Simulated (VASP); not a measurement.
The system is SiGe15.

```
Ge Si
1.0
    11.32205    0.00000    0.00000
     0.00000   11.32205    0.00000
     0.00000    0.00000   11.32205
Ge Si
60 4
Direct
  0.99860 0.00302 0.99982
  0.00120 0.99877 0.50161
  0.00136 0.49734 0.99799
  0.99969 0.50006 0.49993
  0.50075 0.99895 0.00002
  0.49904 0.99837 0.49934
  0.49911 0.49882 0.00129
  0.50114 0.50160 0.49770
  0.12540 0.12544 0.12514
  0.12367 0.12539 0.62618
  0.12596 0.62504 0.12133
  0.12560 0.62582 0.62685
  0.62889 0.12643 0.12604
  0.62603 0.12714 0.62412
  0.62274 0.62508 0.12176
  0.62315 0.62102 0.62154
  0.25163 0.25122 0.00194
  0.25216 0.24885 0.49450
  0.25190 0.74844 0.99750
  0.24892 0.74949 0.50199
  0.75080 0.25051 0.00101
  0.74718 0.25183 0.50047
  0.75183 0.74869 0.00145
  0.74838 0.74833 0.49834
  0.37094 0.37505 0.12660
  0.37638 0.87095 0.12359
  0.37341 0.87670 0.62672
  0.87527 0.37674 0.12438
  0.87636 0.37639 0.63118
  0.87361 0.87674 0.12087
  0.87513 0.87288 0.62461
  0.24933 0.00019 0.24754
  0.25005 0.99923 0.74830
  0.24677 0.50085 0.24845
  0.25287 0.50090 0.75205
  0.75123 0.00277 0.24877
  0.75225 0.00064 0.75066
  0.75011 0.50172 0.25023
  0.75373 0.50340 0.74743
  0.37433 0.12695 0.37480
  0.37320 0.12488 0.87475
  0.37498 0.62601 0.37849
  0.37691 0.62629 0.87828
  0.87564 0.12449 0.37533
  0.87349 0.62594 0.37462
  0.87321 0.62635 0.87242
  0.00144 0.25190 0.75140
  0.99907 0.74930 0.74835
  0.50071 0.25027 0.25015
  0.50087 0.24928 0.74846
  0.50135 0.75199 0.24659
  0.50032 0.74705 0.75105
  0.12795 0.37649 0.37717
  0.12647 0.37400 0.87577
  0.12648 0.87455 0.37335
  0.12714 0.87380 0.87484
  0.62513 0.37280 0.37634
  0.62233 0.37459 0.87333
  0.62432 0.87308 0.37290
  0.62856 0.87618 0.87513
  0.37665 0.37340 0.62738
  0.87406 0.12607 0.87394
  0.99733 0.24956 0.24727
  0.99968 0.74899 0.24870
```

| Property | Result |
| --- | --- |
| Program | VASP 6.6.1 |
| Task | relaxation of volume and atoms at fixed shape |
| Functional | PBEsol |
| Potentials or basis | VASP PAW PBE potentials, release 64 (Ge_d, Si) |
| Cutoff | 600 eV |
| k mesh | 1 × 1 × 1, shifted |
| Occupations | fermi-dirac, width 0.05 eV |
| Spin | no spin polarisation |

At the start: pressure -0.0 GPa; volume 22.68 Å³/atom.

Task: Where does the relaxation end?

Result: Over 16 steps the energy falls by 10.0 meV/atom and the volume is 22.62 Å³/atom (-0.3 %); space group P1 (No. 1, to 0.1 Å) before and after.

Step by step:
```
step  energy change (eV)  largest force (eV/Å)  pressure (GPa)  volume (Å³)
   1              0.0000                1.2752           -0.01      1451.36
   2             -0.5425                0.3194           -0.14      1450.99
   3             -0.5581                0.3095           -0.14      1450.92
   4             -0.6070                0.1504            0.05      1446.60
   5             -0.6152                0.1194            0.20      1443.70
   6             -0.6313                0.0728           -0.02      1448.78
   7             -0.6324                0.0692           -0.10      1450.42
   8             -0.6381                0.0392           -0.04      1448.15
   9             -0.6383                0.0580            0.03      1446.70
  10             -0.6385                0.0499            0.06      1447.12
  11             -0.6407                0.0364            0.01      1448.30
  12             -0.6409                0.0380           -0.03      1449.12
  13             -0.6410                0.0361           -0.07      1448.85
  14             -0.6421                0.0306            0.01      1447.03
  15             -0.6421                0.0321            0.04      1446.89
  16             -0.6431                0.0175            0.03      1447.73
```

Final structure:
```cif
data_structure
_symmetry_space_group_name_H-M 'P 1'
_symmetry_Int_Tables_number 1
_cell_length_a 11.3126
_cell_length_b 11.3126
_cell_length_c 11.3126
_cell_angle_alpha 90.000
_cell_angle_beta 90.000
_cell_angle_gamma 90.000
_cell_volume 1447.73
loop_
_atom_site_label
_atom_site_type_symbol
_atom_site_fract_x
_atom_site_fract_y
_atom_site_fract_z
_atom_site_occupancy
Ge1 Ge 0.99792 0.00219 0.99896 1
Ge2 Ge 0.00058 0.00037 0.49821 1
Ge3 Ge 0.00057 0.49996 0.00056 1
Ge4 Ge 0.00007 0.49992 0.49896 1
Ge5 Ge 0.50050 0.00020 0.99925 1
Ge6 Ge 0.50057 0.99995 0.49997 1
Ge7 Ge 0.50044 0.49969 0.99989 1
Ge8 Ge 0.49789 0.49781 0.50159 1
Ge9 Ge 0.12234 0.12709 0.12641 1
Ge10 Ge 0.12515 0.12513 0.62493 1
Ge11 Ge 0.12295 0.62747 0.12645 1
Ge12 Ge 0.12594 0.62396 0.62448 1
Ge13 Ge 0.62621 0.12494 0.12392 1
Ge14 Ge 0.62555 0.12561 0.62496 1
Ge15 Ge 0.62561 0.62462 0.12494 1
Ge16 Ge 0.62469 0.62459 0.62401 1
Ge17 Ge 0.24970 0.25009 0.00095 1
Ge18 Ge 0.25100 0.25182 0.50113 1
Ge19 Ge 0.24913 0.75029 0.99954 1
Ge20 Ge 0.24962 0.74992 0.49921 1
Ge21 Ge 0.75276 0.24800 0.99768 1
Ge22 Ge 0.75092 0.25020 0.49940 1
Ge23 Ge 0.75107 0.75011 0.00070 1
Ge24 Ge 0.75055 0.75032 0.49900 1
Ge25 Ge 0.37490 0.37546 0.12543 1
Ge26 Ge 0.37472 0.87542 0.12440 1
Ge27 Ge 0.37510 0.87503 0.62463 1
Ge28 Ge 0.87745 0.37236 0.12598 1
Ge29 Ge 0.87525 0.37496 0.62536 1
Ge30 Ge 0.87715 0.87402 0.12634 1
Ge31 Ge 0.87544 0.87597 0.62458 1
Ge32 Ge 0.24860 0.00027 0.24960 1
Ge33 Ge 0.25030 0.00032 0.74988 1
Ge34 Ge 0.24840 0.50034 0.24987 1
Ge35 Ge 0.25225 0.49735 0.74759 1
Ge36 Ge 0.75142 0.00048 0.24966 1
Ge37 Ge 0.75250 0.00254 0.75148 1
Ge38 Ge 0.75146 0.49958 0.24975 1
Ge39 Ge 0.74976 0.50014 0.74978 1
Ge40 Ge 0.37484 0.12514 0.37531 1
Ge41 Ge 0.37504 0.12591 0.87470 1
Ge42 Ge 0.37458 0.62403 0.37538 1
Ge43 Ge 0.37513 0.62445 0.87420 1
Ge44 Ge 0.87734 0.12739 0.37266 1
Ge45 Ge 0.87738 0.62715 0.37256 1
Ge46 Ge 0.87513 0.62470 0.87508 1
Ge47 Ge 0.99866 0.24813 0.75167 1
Ge48 Ge 0.00037 0.74975 0.74957 1
Ge49 Ge 0.50064 0.24990 0.24980 1
Ge50 Ge 0.49814 0.25191 0.74751 1
Ge51 Ge 0.49978 0.74968 0.24988 1
Ge52 Ge 0.50077 0.75029 0.74971 1
Ge53 Ge 0.12340 0.37324 0.37346 1
Ge54 Ge 0.12553 0.37459 0.87468 1
Ge55 Ge 0.12330 0.87299 0.37259 1
Ge56 Ge 0.12431 0.87623 0.87478 1
Ge57 Ge 0.62515 0.37525 0.37538 1
Ge58 Ge 0.62517 0.37428 0.87430 1
Ge59 Ge 0.62542 0.87545 0.37428 1
Ge60 Ge 0.62667 0.87565 0.87474 1
Si1 Si 0.37482 0.37453 0.62418 1
Si2 Si 0.87558 0.12497 0.87474 1
Si3 Si 0.00045 0.25024 0.25005 1
Si4 Si 0.00014 0.75065 0.24939 1
```

Caveat: the k points lie up to 0.56 Å⁻¹ apart in the final cell; the PAW data sets were made with another functional, which shifts forces and pressure a little.

Run time: the PBEsol cell relaxation behind this (64 atoms in its input) took 26 min (wall time) on one NVIDIA H100 GPU, with one MPI rank of Intel Xeon 8481C. Command: `mpirun -np 1 vasp_std > vasp.out`. The host was shared with other jobs, which can slow a run.
